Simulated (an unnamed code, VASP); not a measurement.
# One calculation of Te, two programs

```xyz
1
Lattice="3.1462 0.0000 0.0000 0.0000 3.1462 0.0000 0.0000 0.0000 3.1462" Properties=species:S:1:pos:R:3 pbc="T T T"
Te    0.0000    0.0000    0.0000
```

Alike in both runs: task relaxation of cell and atoms; functional r2SCAN; k mesh 10 × 10 × 10; occupations fermi-dirac, width 0.1 eV; no spin polarisation.

|  | VASP | unnamed code |
| --- | --- | --- |
| version | VASP 6.6.1 | unnamed code |
| potentials or method | VASP PAW PBE potentials, release 64 (Te) | plane waves (500 eV) with PAW, scalar-relativistic |
| plane-wave cutoff (eV) | 600 | 500 |
| valence electrons in the cell | 6 | 16 |

VASP gave:

```
relaxed volume (Å³/atom)                                                      : 32.41
relaxed length of the cell vector where the two differ most in proportion (Å) : 3.188
```

Question: Estimate the unnamed code's values.

Answer: Relaxed volume (Å³/atom): 32.43; relaxed length of the cell vector where the two differ most in proportion (Å): 3.189.

VASP's potentials were made for PBE, not for r2SCAN. VASP's potentials hold 6 valence electrons a cell and the unnamed code's 16, so a difference there can come from the potentials and not from the codes.

Spin-orbit coupling is off throughout.

Time and hardware:

|  | VASP | unnamed code |
| --- | --- | --- |
| wall time | not given | 20 s |
| run on | 1 core | 1 thread |
| processor | AMD EPYC 7R13 (Zen 3) | Intel Xeon Platinum 8259CL (Skylake/Cascade Lake) |
| launch command | `mpirun -np 1 vasp_std > vasp.out` | `dft run input.yaml --threads 1 --pin off --max-ram 3584MiB --backend cpu --events-out ev --progress --plain --runs-dir out` |

Each time is that of a single run on a host shared with other jobs, which can slow it. The unnamed code's time covers its whole relaxation, of 5 steps. The unnamed code was a development build.
